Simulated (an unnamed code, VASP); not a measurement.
# K: VASP beside the unnamed code

```
K
1.0
     6.80430   -0.18026    0.18278
    -3.25769    7.58719   -0.19159
    -0.26628   -3.41862    8.71858
K
6
Cartesian
  0.5562 4.2325 3.4834
  0.5049 -0.1964 2.0954
  3.8663 1.0700 5.0665
  0.3693 -1.9078 6.4560
  0.4223 2.5207 7.8438
  4.0011 2.7793 0.7061
```

Alike in both runs: functional PBE; k mesh 6 × 6 × 6; occupations gaussian, width 0.1 eV; no spin polarisation.

The unnamed code relaxed the structure, and its values are those at the end. VASP's run is a single point on that final structure, the one shown.

```csv
,VASP,unnamed code
version,VASP 6.6.1,unnamed code
potentials or method,"VASP PAW PBE potentials, release 64 (K_sv), cutoff 520 eV","scalar-relativistic, plane waves, PAW"
valence electrons in the cell,54,54
```

```csv
,VASP,unnamed code,unnamed code less VASP
gap on the k mesh at the Fermi level (eV),none,none,-
pressure (GPa),0.0,0.0,+0.01
```

A gap of «none» marks a metal or a gap that the smearing closes. With one functional, cell and mesh, what is left measures potentials, basis and numerics.
